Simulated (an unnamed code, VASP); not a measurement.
One calculation of CaRu7, two programs

File INCAR:

```
SYSTEM = CaRu7
  ALGO = Normal
  EDIFF = 1E-6
  ENCUT = 500
  GGA = PE
  GGA_COMPAT = .False.
  ISIF = 2
  ISMEAR = 0
  ISPIN = 2
  LASPH = .True.
  LCHARG = .False.
  LMAXMIX = 4
  LORBIT = 11
  LREAL = .False.
  LWAVE = .False.
  MAGMOM = 0 1 1 1 1 1 1 1
  NBANDS = 68
  NELM = 200
  PREC = Accurate
  SIGMA = 0.1
```

File KPOINTS:

```
k-points
0
Gamma
  3 3 4
  0 0 0
```

The input POSCAR:

```
CaRu7
1.0
    6.7399764980      0.0000000000      0.0000000000
   -3.3699882490      5.8369908682      0.0000000000
    0.0000000000      0.0000000000      5.5592262120
Ca Ru
1 7
Direct
    0.0000000000      0.0000000000      0.5000000000
    0.7858540441      0.2141459559      0.0000000000
    0.7858540441      0.5717080882      0.0000000000
    0.4282919118      0.2141459559      0.0000000000
    0.2141459559      0.7858540441      0.0000000000
    0.2141459559      0.4282919118      0.0000000000
    0.5717080882      0.7858540441      0.0000000000
    0.0000000000      0.0000000000      0.0000000000
```

Input for the unnamed code:

```yaml
crystal:
  lattice:
    - [6.739976498, 0.0, 0.0]
    - [-3.369988249, 5.8369908682, 0.0]
    - [0.0, 0.0, 5.559226212]
  atoms:
    - { symbol: Ca, position: [0.0, 0.0, 0.5] }
    - { symbol: Ru, position: [0.7858540441, 0.2141459559, 0.0], spin: 1.0 }
    - { symbol: Ru, position: [0.7858540441, 0.5717080882, 0.0], spin: 1.0 }
    - { symbol: Ru, position: [0.4282919118, 0.2141459559, 0.0], spin: 1.0 }
    - { symbol: Ru, position: [0.2141459559, 0.7858540441, 0.0], spin: 1.0 }
    - { symbol: Ru, position: [0.2141459559, 0.4282919118, 0.0], spin: 1.0 }
    - { symbol: Ru, position: [0.5717080882, 0.7858540441, 0.0], spin: 1.0 }
    - { symbol: Ru, position: [0.0, 0.0, 0.0], spin: 1.0 }
basis:
  ecutwfc: 420
kpoints:
  mp_grid: { grid: [3, 3, 4] }
hamiltonian:
  xc: pbe
scf:
  occupations: { method: gaussian, width: 0.1 }
  lower_state_search: "off"
output:
  forces: true
  stress: true
  eigenvalues: true
  populations: true
magnetization:
  spin_polarized: true
```

Alike in both runs: task single point; functional PBE; k mesh 3 × 3 × 4; occupations gaussian, width 0.1 eV; collinear spin.

|  | VASP | unnamed code |
| --- | --- | --- |
| version | VASP 6.6.1 | unnamed code |
| potentials or method | VASP PAW PBE potentials, release 64 (Ca_sv, Ru_pv) | scalar-relativistic, plane waves, PAW |
| plane-wave cutoff (eV) | 500 | 420 |
| valence electrons in the cell | 108 | 122 |

The unnamed code gave:

```
gap on the k mesh at the Fermi level (eV)                     : none
pressure (GPa)                                                : 0.0
traceless stress, the component that is largest in VASP (GPa) : 0.16
rms of the force components (eV/Å)                            : 0.002
net moment per atom (μB)                                      : 0.00
```

Q: Which values does VASP return?

A: gap on the k mesh at the Fermi level (eV): none; pressure (GPa): 0.1; traceless stress, the component that is largest in VASP (GPa): 0.09; rms of the force components (eV/Å): 0.018; net moment per atom (μB): 0.00.

Atom by atom the forces differ by 0.016 eV/Å (rms over components). A gap of «none» marks a metal or a gap that the smearing closes. With one functional, cell and mesh, what is left measures potentials, basis and numerics. VASP's potentials hold 108 valence electrons a cell and the unnamed code's 122, so a difference there can come from the potentials and not from the codes. The unnamed code's warnings: seeded moment not kept.

Run times:

- unnamed code: 48 s of wall time on 1 thread of an Intel Xeon at 2.7 GHz, started by `dft run input.yaml --threads 1 --pin off --max-ram 2560MiB --backend cpu --events-out ev --progress --plain --runs-dir out`.

Each run was timed once on a shared host, so it is rough. A time includes anything else that the run computed. The unnamed code was a development build. These times show the scale of the cost.
